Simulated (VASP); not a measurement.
# AlP in VASP: a series of runs

Runs on AlP. Level: PBE+D3(BJ). Tasks: single point.

All numbers are computed with VASP 6.6.1; they aren't measurements. Logs are shortened: lines on timing, memory, paths and dates and some standing lists are left out, and cuts for length are marked.

## 1. The cell of the first run

The cell holds a slab with vacuum, 4 atoms: a = 3.926 Å, b = 3.926 Å, c = 17.518 Å, α = 90.00°, β = 90.00°, γ = 120.00°.

## 2. Single point, PBE+D3(BJ)

Input file INCAR:

```
SYSTEM = AlP
  ALGO = Normal
  DIPOL = 0.5 0.5 0.367
  EDIFF = 1E-6
  ENCUT = 400
  GGA = PE
  GGA_COMPAT = .FALSE.
  IDIPOL = 3
  ISIF = 2
  ISMEAR = 0
  IVDW = 12
  LASPH = .TRUE.
  LCHARG = .FALSE.
  LDIPOL = .TRUE.
  LREAL = .FALSE.
  LWAVE = .FALSE.
  NBANDS = 16
  NELM = 120
  NELMDL = -8
  PREC = Accurate
  SIGMA = 0.05
```

Input file KPOINTS:

```
k-points
0
G
  9 9 1
  0 0 0
```

Input file POSCAR:

```
AlP
1.0
    3.9263055728      0.0000000000      0.0000000000
   -1.9631527864      3.4002803691      0.0000000000
    0.0000000000      0.0000000000     17.5175036457
Al P
2 2
Direct
    0.3333333333      0.6666666667      0.2761028361
    0.3333333333      0.6666666667      0.4579462337
    0.6666666667      0.3333333333      0.2568859177
    0.0000000000      1.0000000000      0.4771284190
```

Potentials or basis: VASP PAW PBE potentials, release 64 (Al, P).

On the command line:

```bash
$ cat potpaw_PBE.64/Al/POTCAR potpaw_PBE.64/P/POTCAR > POTCAR
$ mpirun -np 1 vasp_std > vasp.out
```

OUTCAR:

```text
SYSTEM = AlP
   EDIFF = 1E-6
   ENCUT = 400
   GGA = PE
   ISIF = 2
   ISMEAR = 0
   IVDW = 12
   LASPH = .TRUE.
   LREAL = .FALSE.
   NELM = 120
   NELMDL = -8
   PREC = Accurate
 IVDW          = 12

 ion  position               nearest neighbor table
   1  0.333  0.667  0.276-   3 2.29   3 2.29   3 2.29   2 3.19
   2  0.333  0.667  0.458-   4 2.29   4 2.29   4 2.29   1 3.19
   3  0.667  0.333  0.257-   1 2.29   1 2.29   1 2.29
   4  0.000  0.000  0.477-   2 2.29   2 2.29   2 2.29

  LATTYP: Found a hexagonal cell.
 ALAT       =     3.9263055728
 C/A-ratio  =     4.4615742002

  Lattice vectors:

 A1 = (   3.9263055728,   0.0000000000,   0.0000000000)
 A2 = (  -1.9631527864,   3.4002803691,   0.0000000000)
 A3 = (   0.0000000000,   0.0000000000,  17.5175036457)

Analysis of symmetry for initial positions (statically):
=====================================================================
 Subroutine PRICEL returns:
 Original cell was already a primitive cell.

 Routine SETGRP: Setting up the symmetry group for a
 hexagonal supercell.

 Subroutine GETGRP returns: Found  6 space group operations
 (whereof  6 operations were pure point group operations)
 out of a pool of 24 trial point group operations.

The static configuration has the point symmetry C_3v.

Analysis of symmetry for dynamics (positions and initial velocities):
=====================================================================
 Subroutine PRICEL returns:
 Original cell was already a primitive cell.

 Routine SETGRP: Setting up the symmetry group for a
 hexagonal supercell.

 Subroutine GETGRP returns: Found  6 space group operations
 (whereof  6 operations were pure point group operations)
 out of a pool of 24 trial point group operations.

The dynamic configuration has the point symmetry C_3v.

 Subroutine INISYM returns: Found  6 space group operations
 (whereof  6 operations are pure point group operations),
 and found     1 'primitive' translations

----------------------------------------------------------------------------------------

                                     Primitive cell

  volume of cell :     233.8681

  direct lattice vectors                    reciprocal lattice vectors
     3.926305573  0.000000000  0.000000000     0.254692352  0.147046698  0.000000000
    -1.963152786  3.400280369  0.000000000     0.000000000  0.294093396  0.000000000
     0.000000000  0.000000000 17.517503646     0.000000000  0.000000000  0.057085759

  length of vectors
     3.926305573  3.926305573 17.517503646     0.294093396  0.294093396  0.057085759

  position of ions in fractional coordinates (direct lattice)
     0.333333333  0.666666667  0.276102836
     0.333333333  0.666666667  0.457946234
     0.666666667  0.333333333  0.256885918
     0.000000000  0.000000000  0.477128419

  ion indices of the primitive-cell ions
   primitive index   ion index
                 1           1
                 2           2
                 3           3
                 4           4

----------------------------------------------------------------------------------------

 KPOINTS: k-points

Automatic generation of k-mesh.
 Grid dimensions read from file:
 generate k-points for:    9    9    1

 Generating k-lattice:

  Cartesian coordinates                     Fractional coordinates (reciprocal lattice)
     0.028299150  0.016338522  0.000000000     0.111111111  0.000000000  0.000000000
     0.000000000  0.032677044  0.000000000     0.000000000  0.111111111  0.000000000
     0.000000000  0.000000000  0.057085759     0.000000000  0.000000000  1.000000000

  Length of vectors
     0.032677044  0.032677044  0.057085759

  Shift w.r.t. Gamma in fractional coordinates (k-lattice)
     0.000000000  0.000000000  0.000000000

 Subroutine IBZKPT returns following result:
 ===========================================

 Found     12 irreducible k-points:

 Following reciprocal coordinates:
            Coordinates               Weight
  0.000000  0.000000  0.000000      1.000000
  0.111111 -0.000000  0.000000      6.000000
  0.222222 -0.000000  0.000000      6.000000
  0.333333  0.000000  0.000000      6.000000
  0.444444 -0.000000  0.000000      6.000000
  0.111111  0.111111  0.000000      6.000000
  0.222222  0.111111  0.000000     12.000000
  0.333333  0.111111  0.000000     12.000000
  0.444444  0.111111  0.000000      6.000000
  0.222222  0.222222  0.000000      6.000000
  0.333333  0.222222  0.000000     12.000000
  0.333333  0.333333  0.000000      2.000000
   k-points           NKPTS =     12   k-points in BZ     NKDIM =     12   number of bands    NBANDS=     16
   number of dos      NEDOS =    301   number of ions     NIONS =      4
   total plane-waves  NPLWV =  94080
   dimension x,y,z NGX =    28 NGY =   28 NGZ =  120
   dimension x,y,z NGXF=    56 NGYF=   56 NGZF=  240
   ions per type =               2   2
   NGX,Y,Z   is equivalent  to a cutoff of  11.86, 11.86, 11.39 a.u.
   NGXF,Y,Z  is equivalent  to a cutoff of  23.71, 23.71, 22.78 a.u.
 SYSTEM =  AlP
   PREC   = accura    normal or accurate (medium, high low for compatibility)
   ISTART =      0    job   : 0-new  1-cont  2-samecut
   ICHARG =      2    charge: 1-file 2-atom 10-const
   ISPIN  =      1    spin polarized calculation?
   LNONCOLLINEAR =      F non collinear calculations
   LSORBIT =      F    spin-orbit coupling
   LASPH  =      T    aspherical Exc in radial PAW
   ENCUT  =  400.0 eV  29.40 Ry    5.42 a.u.   6.40  6.40 28.57*2*pi/ulx,y,z
   NELM   =    120;   NELMIN=  2; NELMDL= -8     # of ELM steps
   EDIFF  = 0.1E-05   stopping-criterion for ELM
   LREAL  =      F    real-space projection
   EDIFFG = 0.1E-04   stopping-criterion for IOM
   NSW    =      0    number of steps for IOM
   IBRION =     -1    ionic relax: 0-MD 1-quasi-New 2-CG
   NFREE  =      0    steps in history (QN), initial steepest desc. (CG)
   ISIF   =      2    stress and relaxation
   ISYM   =      2    0-nonsym 1-usesym 2-fastsym
   POTIM  = 0.5000    time-step for ionic-motion
   TEBEG  =    0.0;   TEEND  =   0.0 temperature during run
   PSTRESS=    0.0 pullay stress
   NELECT =      16.0000    total number of electrons
   NUPDOWN=      -1.0000    fix difference up-down
   EMIN   =  10.00;   EMAX   =-10.00  energy-range for DOS
   EFERMI =   0.00;   METHOD = LEGACY
   ISMEAR =     0;   SIGMA  =   0.05  broadening in eV -4-tet -1-fermi 0-gaus
   EFERMI_NEDOS =   21; number of points for ismear=-14 and -15
   IALGO  =     38    algorithm
   IMIX   =      4    mixing-type and parameters
     AMIX     =   0.40;   BMIX     =  1.00
     AMIX_MAG =   1.60;   BMIX_MAG =  1.00
  volume/ion in A,a.u.               =      58.47       394.56
  Fermi-wavevector in a.u.,A,eV,Ry     =   0.669563  1.265290  6.099682  0.448314
  Thomas-Fermi vector in A             =   1.744815
   LORBIT       =      0    0 simple, 1 ext, 2 COOP (PROOUT), +10 PAW based schemes
   GGA     = PE    functional components
   LHFCALC =     F    Hartree Fock is set to
   AEXX    =    0.0000 exact exchange contribution
   IVDW    =    12    specifies the selected vdW correction
   LEPSILON=     F    determine dielectric tensor
   LRPA    =     F    only Hartree local field effects (RPA)
 non-spin polarized calculation
 Gauss-broadening in eV      SIGMA  =   0.05
  energy-cutoff  :      400.00
  volume of cell :      233.87
 maximum number of plane-waves:      4281
 NGX is ok and might be reduce to    28
   NGX = 13   NGY = 13   NGZ = 57

 number of electron      16.0000002 magnetization

 dipolmoment           0.000000      0.000000     -0.000094 electrons x Angstroem

 Free energy of the ion-electron system (eV)
  ---------------------------------------------------
  ext. energy  EPLUGINS =         0.00000000
  ---------------------------------------------------
  free energy    TOTEN  =       -18.65554790 eV

  energy without entropy =      -18.65554790  energy(sigma->0) =      -18.65554790

 E-fermi :  -1.9527     XC(G=0):  -4.0948

 val. band max:       -2.1847912562   @ k =   0.3333   0.2222   0.0000
 cond. band min:      -1.2923925611   @ k =   0.3333   0.3333   0.0000
 fundamental gap:      0.8923986951
 Fermi energy:        -1.9527161602

 k-point     1 :       0.0000    0.0000    0.0000
  band No.  band energies     occupation
      1     -12.8033      2.00000
      2     -12.4846      2.00000
      3      -5.1583      2.00000
      4      -3.0968      2.00000
      5      -2.8961      2.00000
      6      -2.8961      2.00000
[... 8 lines left out ...]
     15       2.7000      0.00000
     16       3.3228      0.00000

 k-point     2 :       0.1111   -0.0000    0.0000
  band No.  band energies     occupation
      1     -12.6893      2.00000
      2     -12.3786      2.00000
      3      -5.0913      2.00000
      4      -3.6843      2.00000
      5      -3.5679      2.00000
      6      -3.1035      2.00000
[... 8 lines left out ...]
     15       3.1312      0.00000
     16       3.3499      0.00000

 k-point     3 :       0.2222   -0.0000    0.0000
  band No.  band energies     occupation
      1     -12.3639      2.00000
      2     -12.0805      2.00000
      3      -5.4499      2.00000
      4      -4.9718      2.00000
      5      -4.2778      2.00000
      6      -3.4777      2.00000
[... 8 lines left out ...]
     15       3.8874      0.00000
     16       3.9949      0.00000
[... 134 lines left out ...]
 k-point    11 :       0.3333    0.2222    0.0000
  band No.  band energies     occupation
      1     -11.2823      2.00000
      2     -11.2021      2.00000
      3      -7.3358      2.00000
      4      -6.8061      2.00000
      5      -5.1491      2.00000
      6      -5.0431      2.00000
[... 8 lines left out ...]
     15       4.4819      0.00000
     16       5.0803      0.00000

 k-point    12 :       0.3333    0.3333    0.0000
  band No.  band energies     occupation
      1     -11.1257      2.00000
      2     -11.1245      2.00000
      3      -7.4107      2.00000
      4      -6.7789      2.00000
      5      -5.4913      2.00000
      6      -5.4900      2.00000
[... 8 lines left out ...]
     15       4.5049      0.00000
     16       4.7199      0.00000

------------------------ aborting loop because EDIFF is reached ----------------------------------------

 vacuum level on the upper side and lower side of the slab       (xc-potential included)        -0.175        -0.174

 Edisp (eV)   -0.74712

 E8    (eV) :    -0.3223

  FORCE on cell =-STRESS in cart. coord.  units (eV):
  Direction    XX          YY          ZZ          XY          YZ          ZX
  --------------------------------------------------------------------------------------
  -------------------------------------------------------------------------------------
  Total      -1.07034    -1.07034    -0.01569     0.00000     0.00000    -0.00000
  in kB      -7.33262    -7.33262    -0.10748     0.00000     0.00000    -0.00000
  external pressure =       -4.92 kB  Pullay stress =        0.00 kB

 VOLUME and BASIS-vectors are now :
 -----------------------------------------------------------------------------
  energy-cutoff  :      400.00
  volume of cell :      233.87
      direct lattice vectors                 reciprocal lattice vectors
     3.926305573  0.000000000  0.000000000     0.254692352  0.147046698  0.000000000
    -1.963152786  3.400280369  0.000000000     0.000000000  0.294093396  0.000000000
     0.000000000  0.000000000 17.517503646     0.000000000  0.000000000  0.057085759

 POSITION                                       TOTAL-FORCE (eV/Angst)
 -----------------------------------------------------------------------------------
     -0.00000      2.26685      4.83663        -0.000000     -0.000000      0.000792
     -0.00000      2.26685      8.02207        -0.000000     -0.000000     -0.001459
      1.96315      1.13343      4.50000         0.000000      0.000000     -0.001399
      0.00000      0.00000      8.35810        -0.000000     -0.000000      0.002066
 -----------------------------------------------------------------------------------
    total drift:                                0.000000      0.000000     -0.000116

  FREE ENERGIE OF THE ION-ELECTRON SYSTEM (eV)
  ---------------------------------------------------
  free  energy   TOTEN  =       -19.4026716500 eV

  energy  without entropy=      -19.4026716500  energy(sigma->0) =      -19.40267165

 vacuum level on the upper side and lower side of the slab         3.480         3.482
```

Run time: 100 s. Hardware: 1 thread of Intel Xeon 8259CL, shared host; peak memory 0.3 GiB.

What came out:

```yaml
Free_energy: -19.4027 eV
Band_gap_on_the_k_mesh: 0.89 eV (least direct gap 0.93 eV)
Dispersion_energy_per_atom: -0.187 eV
```

Forces in eV/Å, atoms in the order of the input:
```
Al   0.000  0.000  0.001
Al   0.000  0.000 -0.001
P    0.000  0.000 -0.001
P    0.000  0.000  0.002
```

Levels at points of the mesh, in eV from the valence-band top:
| k point | band 6 | band 7 | band 8 | band 9 | band 10 | band 11 |
| --- | --- | --- | --- | --- | --- | --- |
| (0.00, 0.00, 0.00) | -0.71 | -0.69 | -0.69 | 1.98 | 3.06 | 4.62 |

## 3. Single point, PBE+D3(BJ) (layers slid over each other, then relaxed in part)

Input file INCAR:

```
SYSTEM = AlP
ALGO = Normal ; DIPOL = 0.5 0.5 0.348
EDIFF = 1E-6 ; ENCUT = 400
GGA = PE ; GGA_COMPAT = .FALSE.
IDIPOL = 3 ; ISIF = 2
ISMEAR = 0 ; IVDW = 12
LASPH = .TRUE. ; LCHARG = .FALSE.
LDIPOL = .TRUE. ; LREAL = .FALSE.
LWAVE = .FALSE. ; NBANDS = 16
NELM = 120 ; NELMDL = -8
PREC = Accurate ; SIGMA = 0.05
```

KPOINTS is that of step 2.

Input file POSCAR:

```
AlP
1.0
    3.9263055728      0.0000000000      0.0000000000
   -1.9631527864      3.4002803691      0.0000000000
    0.0000000000      0.0000000000     17.5175036457
Al P
2 2
Direct
    0.3333333333      0.6666666667      0.2947385143
    0.6666666667      1.3333333333      0.4007242076
    0.6666666667      0.3333333333      0.2568859177
    0.3333333333      1.6666666667      0.4385770734
```

Potentials or basis: VASP PAW PBE potentials, release 64 (Al, P).

On the command line:

```bash
$ cat potpaw_PBE.64/Al/POTCAR potpaw_PBE.64/P/POTCAR > POTCAR
$ mpirun -np 1 vasp_std > vasp.out
```

OUTCAR:

```text
SYSTEM = AlP
   EDIFF = 1E-6
   ENCUT = 400
   GGA = PE
   ISIF = 2
   ISMEAR = 0
   IVDW = 12
   LASPH = .TRUE.
   LREAL = .FALSE.
   NELM = 120
   NELMDL = -8
   PREC = Accurate
 IVDW          = 12

 ion  position               nearest neighbor table
   1  0.333  0.667  0.295-   3 2.36   3 2.36   3 2.36   4 2.52   2 2.93   2 2.93   2 2.93
   2  0.667  0.333  0.401-   4 2.36   4 2.36   4 2.36   3 2.52   1 2.93   1 2.93   1 2.93
   3  0.667  0.333  0.257-   1 2.36   1 2.36   1 2.36   2 2.52
   4  0.333  0.667  0.439-   2 2.36   2 2.36   2 2.36   1 2.52

[... 428 lines left out ...]
  -------------------------------------------------------------------------------------
  Total      -0.80670    -0.80670    -0.03332     0.00000     0.00000     0.00000
  in kB      -5.52649    -5.52649    -0.22826     0.00000     0.00000     0.00000
  external pressure =       -3.76 kB  Pullay stress =        0.00 kB

 VOLUME and BASIS-vectors are now :
 -----------------------------------------------------------------------------
  energy-cutoff  :      400.00
  volume of cell :      233.87
      direct lattice vectors                 reciprocal lattice vectors
     3.926305573  0.000000000  0.000000000     0.254692352  0.147046698  0.000000000
    -1.963152786  3.400280369  0.000000000     0.000000000  0.294093396  0.000000000
     0.000000000  0.000000000 17.517503646     0.000000000  0.000000000  0.057085759

 POSITION                                       TOTAL-FORCE (eV/Angst)
 -----------------------------------------------------------------------------------
     -0.00000      2.26685      5.16308         0.000000     -0.000000      0.011701
      1.96315      1.13343      7.01969        -0.000000     -0.000000     -0.011701
      1.96315      1.13343      4.50000         0.000000     -0.000000     -0.003067
     -0.00000      2.26685      7.68278        -0.000000      0.000000      0.003067
 -----------------------------------------------------------------------------------
    total drift:                               -0.000000      0.000000     -0.002126

  FREE ENERGIE OF THE ION-ELECTRON SYSTEM (eV)
  ---------------------------------------------------
  free  energy   TOTEN  =       -20.8257882993 eV

  energy  without entropy=      -20.8257882993  energy(sigma->0) =      -20.82578830

 vacuum level on the upper side and lower side of the slab         3.513         3.513
```

stdout:

```text
POSCAR found type information on POSCAR AlP
 POSCAR found :  2 types and       4 ions
 scaLAPACK will be used
 LDA part: xc-table for (Slater+PW92), standard interpolation
 POSCAR, INCAR and KPOINTS ok, starting setup
 FFT: planning ... GRIDC
 FFT: planning ... GRID_SOFT
 FFT: planning ... GRID
 WAVECAR not read
 entering main loop
```

Run time: 1.9 min. Hardware: 1 thread of Intel Xeon 8259CL, shared host; peak memory 0.29 GiB.

What came out:

* Free energy: -20.8258 eV
* Largest force: 0.012 eV/Å
* Band gap on the k mesh: 1.70 eV (least direct gap 2.28 eV)
* Dispersion energy per atom: -0.216 eV

Forces in eV/Å, atoms in the order of the input:
```
Al   0.000  0.000  0.012
Al   0.000  0.000 -0.012
P    0.000  0.000 -0.003
P    0.000  0.000  0.003
```

Levels at points of the mesh, in eV from the valence-band top:
```tsv
k point	band 5	band 6	band 7	band 8	band 9	band 10	band 11	band 12
(0.00, 0.00, 0.00)	-1.03	-0.44	0.00	0.00	2.29	3.59	4.27	4.27
```

Caveat: the cell differs from its parent crystal (layers slid over each other, then relaxed in part).

## 4. Single point, PBE+D3(BJ) (layers slid over each other, then relaxed in part)

Input file INCAR:

```
SYSTEM = AlP
ALGO     = Normal         ! electronic algorithm
DIPOL    = 0.5 0.5 0.383
EDIFF    = 1E-6           ! SCF threshold, eV
ENCUT    = 400            ! plane-wave cutoff, eV
GGA      = PE             ! functional
GGA_COMPAT= .False.      
IDIPOL   = 3            
ISIF     = 2              ! what is computed and relaxed
ISMEAR   = 0              ! smearing method
IVDW     = 12             ! dispersion correction
LASPH    = .True.         ! aspherical terms in the spheres
LCHARG   = .False.        ! write CHGCAR
LDIPOL   = .True.       
LREAL    = .False.        ! projectors in reciprocal space
LWAVE    = .False.        ! write WAVECAR
NBANDS   = 16             ! bands
NELM     = 120            ! most SCF steps
NELMDL   = -8           
PREC     = Accurate       ! precision mode
SIGMA    = 0.05           ! smearing width, eV
```

Input file KPOINTS:

```
k-points
0
Gamma
  9 9 1
  0 0 0
```

Input file POSCAR:

```
AlP
1.0
    3.9263055728      0.0000000000      0.0000000000
   -1.9631527864      3.4002803691      0.0000000000
    0.0000000000      0.0000000000     17.5175036457
Al P
2 2
Direct
    0.3333333333      0.6666666667      0.2655043296
    1.0000000000      1.0000000000      0.4994365012
    0.6666666667      0.3333333333      0.2568859177
    0.6666666667      1.3333333333      0.5083166606
```

On the command line:

```bash
$ cat potpaw_PBE.64/Al/POTCAR potpaw_PBE.64/P/POTCAR > POTCAR
$ mpirun -np 1 vasp_std > vasp.out
```

Run time: 99 s. Hardware: 1 thread of Intel Xeon 8259CL, shared host; peak memory 0.29 GiB.

It converged, with:

```yaml
Free_energy: -19.2818 eV
Band_gap_on_the_k_mesh: 1.76 eV (least direct gap 1.99 eV)
Dispersion_energy_per_atom: -0.164 eV
```

Forces on the atoms (eV/Å):
```
Al   0.000  0.000  0.003
Al   0.000  0.000 -0.001
P    0.000  0.000 -0.003
P    0.000  0.000  0.001
```

Levels at points of the mesh, in eV from the valence-band top:
```tsv
k point	band 4	band 5	band 6	band 7	band 8	band 9	band 10	band 11	band 12	band 13
(0.00, 0.00, 0.00)	-1.73	-1.20	-1.20	-1.16	-1.16	1.88	2.43	4.24	4.24	4.24
```

Caveat: the cell differs from its parent crystal (layers slid over each other, then relaxed in part).

## 5. The runs side by side

| cell | gap on the mesh (eV) |
| --- | --- |
| as given, atomic positions A | 0.89 |
| as given, atomic positions B | 1.70 |
| as given, atomic positions C | 1.76 |

Alike in all rows: task single point; level PBE+D3(BJ); potentials or basis VASP PAW PBE potentials, release 64 (Al, P); no spin polarisation; k mesh 9 × 9 × 1; cutoff (eV) 400; smearing gaussian 0.05 eV.

Absolute energies hang on the potentials; compare differences alone.
